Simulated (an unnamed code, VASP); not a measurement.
**One calculation of GaAs, two programs**

File INCAR:

```
SYSTEM = GaAs
PREC     = Accurate       ! precision mode
ENCUT    = 400            ! plane-wave cutoff, eV
EDIFF    = 1E-6           ! SCF threshold, eV
ISMEAR   = 0              ! smearing method
SIGMA    = 0.05           ! smearing width, eV
LREAL    = .False.        ! projectors in reciprocal space
LASPH    = .True.         ! aspherical terms in the spheres
NELM     = 120            ! most SCF steps
ALGO     = Normal         ! electronic algorithm
ISIF     = 2              ! what is computed and relaxed
LWAVE    = .False.        ! write WAVECAR
LCHARG   = .False.        ! write CHGCAR
LDIPOL   = .True.       
IDIPOL   = 3            
DIPOL    = 0.5 0.5 0.383
GGA      = PE             ! functional
IVDW     = 12             ! dispersion correction
NBANDS   = 26             ! bands
GGA_COMPAT= .False.      
NELMDL   = -8
```

Contents of KPOINTS:

```
regular mesh
0
Gamma
  9 9 1
  0 0 0
```

The input POSCAR:

```
GaAs
1.0
    4.0241507803      0.0000000000      0.0000000000
   -2.0120753902      3.4850168044      0.0000000000
    0.0000000000      0.0000000000     18.6752061101
Ga As
2 2
Direct
    0.3333333333      0.6666666667      0.2724255371
    0.0000000000      1.0000000000      0.5255741785
    0.6666666667      0.3333333333      0.2409611960
    0.3333333333      0.6666666667      0.4941098374
```

Input for the unnamed code:

```yaml
crystal:
  lattice:
    - [4.0241507803, 0.0, 0.0]
    - [-2.0120753902, 3.4850168044, 0.0]
    - [0.0, 0.0, 18.6752061101]
  atoms:
    - { symbol: Ga, position: [0.3333333333, 0.6666666667, 0.2724255371] }
    - { symbol: As, position: [0.6666666667, 0.3333333333, 0.240961196] }
    - { symbol: Ga, position: [0.0, 1.0, 0.5255741785] }
    - { symbol: As, position: [0.3333333333, 0.6666666667, 0.4941098374] }
basis:
  ecutwfc: 420
kpoints:
  mp_grid: { grid: [9, 9, 1] }
hamiltonian:
  xc: pbe
  pseudopotentials: { kind: paw, paw: { folder: soft_1 } }
  dispersion: d3bj
scf:
  occupations: { method: gaussian, width: 0.05 }
output:
  forces: true
  eigenvalues: true
efield:
  axis: 3
  dipole_correction: true
  ramp_width: 0.04
```

Alike in both runs: task single point; functional PBE; dispersion D3(BJ); k mesh 9 × 9 × 1; occupations gaussian, width 0.05 eV; no spin polarisation.

|  | VASP | unnamed code |
| --- | --- | --- |
| version | VASP 6.6.1 | unnamed code |
| potentials or method | VASP PAW PBE potentials, release 64 (Ga_d, As) | scalar-relativistic, plane waves, PAW |
| plane-wave cutoff (eV) | 400 | 420 |
| valence electrons in the cell | 36 | 56 |

|  | VASP | unnamed code | unnamed code less VASP |
| --- | --- | --- | --- |
| gap on the k mesh at the Fermi level (eV) | 0.35 | 0.36 | +0.012 |
| least direct gap on the mesh (eV) | 0.43 | 0.44 | +0.006 |
| rms of the force components (eV/Å) | 0.058 | 0.054 | -0.0042 |

VASP's potentials hold 36 valence electrons a cell and the unnamed code's 56, so a difference there can come from the potentials and not from the codes.

Cost of the runs:

|  | unnamed code | VASP |
| --- | --- | --- |
| wall time | 6.4 s | not given |
| run on | 1 thread | 1 core |
| processor | Intel Xeon 6975P-C (Granite Rapids) | Intel Xeon (Emerald Rapids) |
| launch command | `dft run input.yaml --threads 1 --pin off --max-ram 3072MiB --backend cpu --events-out ev --progress --plain --runs-dir out` | `mpirun -np 1 vasp_std > vasp.out` |

Each run was timed once on a host shared with other jobs, which can slow it. A time includes anything else that the run computed. The unnamed code was a development build.
